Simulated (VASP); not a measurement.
# Al15CuN15 (a cell with a defect): single point with PBE

System: Al15CuN15 (a cell with a defect).

```xyz
31
Lattice="6.2604 0.0000 0.0000 -3.1302 5.4217 0.0000 0.0000 0.0000 10.0361" Properties=species:S:1:pos:R:3 pbc="T T T"
Al    1.4963    0.9400    2.5754
Al    1.5643    0.9018    7.5152
Al   -0.0163    1.8152   10.0031
Al   -0.0212    3.6227    2.5569
Al   -1.5846    4.4985    5.0259
Al    0.0085    3.5765    7.4921
Al   -1.5751    4.5307   10.0564
Al    4.6752    0.9134    2.5560
Al    3.1327    1.8303    5.0232
Al    4.7266    0.9103    7.4908
Al    3.1122    1.8069   10.0549
Al    3.0989    3.6270    2.5374
Al    1.5340    4.5360    5.0155
Al    3.1250    3.6165    7.5295
Al    1.5444    4.5289   10.0369
Cu    0.4451    1.5526    4.8622
N    -0.0333    1.8253    1.8694
N     1.5544    0.9082    9.4463
N     0.0378    1.7779    6.9973
N    -0.0237    3.6824    4.4098
N    -1.5895    4.5357    1.9357
N    -0.0296    3.6394    9.4314
N    -1.5510    4.5022    6.9346
N     4.6215    0.8879    4.4085
N     3.0980    1.8074    1.9358
N     4.6590    0.9162    9.4308
N     3.1492    1.8040    6.9330
N     3.1080    3.6261    4.4309
N     1.5551    4.5199    1.8978
N     3.1093    3.6252    9.4452
N     1.5775    4.5072    6.9399
```

```
Program                : VASP 6.6.1
Task                   : single point
Functional             : PBE
Potentials or basis    : VASP PAW PBE potentials, release 64 (Al, Cu, N)
Cutoff                 : 520 eV
k mesh                 : 1 × 1 × 1
Occupations            : fermi-dirac, width 0.01 eV
Spin                   : no spin polarisation
Dipole correction      : no
Charge                 : -1
Further INCAR settings : LREAL = Auto; ALGO = Normal; EDIFF = 1e-06; NBANDS = 86; NELECT = 132.0
```

| Item | Value |
| --- | --- |
| Largest force | 1.012 eV/Å |

Forces in eV/Å, atoms in the order of the input:
```
Al   0.051 -0.059 -0.764
Al   0.002  0.006 -0.268
Al  -0.170  0.108 -0.474
Al   0.085 -0.052 -0.629
Al   0.212 -0.341  0.144
Al   0.078 -0.166 -0.385
Al  -0.064  0.080 -0.469
Al   0.100 -0.066 -0.626
Al   0.412  0.002  0.166
Al   0.192  0.006 -0.366
Al  -0.091  0.007 -0.453
Al   0.084 -0.048 -0.758
Al  -0.204  0.094 -0.210
Al   0.192 -0.106 -0.377
Al  -0.157  0.092 -0.411
Cu   0.010 -0.027  0.168
N   -0.243  0.117  0.280
N    0.230 -0.138  0.400
N   -0.050  0.095  1.007
N    0.242  0.616  0.189
N   -0.168  0.214  0.464
N    0.120 -0.216  0.397
N   -0.192  0.108  0.304
N   -0.410 -0.508  0.190
N   -0.246  0.120  0.450
N    0.211 -0.020  0.406
N   -0.219  0.071  0.311
N   -0.055  0.023  0.195
N   -0.021  0.029  0.467
N    0.263 -0.160  0.442
N   -0.192  0.117  0.209
```

Levels at points of the mesh, in eV from the Fermi level:
| k point | band 64 | band 65 | band 66 | band 67 | band 68 | band 69 |
| --- | --- | --- | --- | --- | --- | --- |
| (0.00, 0.00, 0.00) | -1.22 | -0.56 | -0.29 | 2.64 | 3.17 | 3.52 |

Run time: 2.4 min on 1 thread of Intel Xeon 8481C (shared host), peak memory 0.42 GiB.

Caveat: the k points lie up to 1.16 Å⁻¹ apart, too coarse for converged energies, forces and pressures; the cell carries a net charge on a neutralising background, which shifts energy and pressure; the cell is charged against a uniform background, so pressure and absolute levels hang on convention.
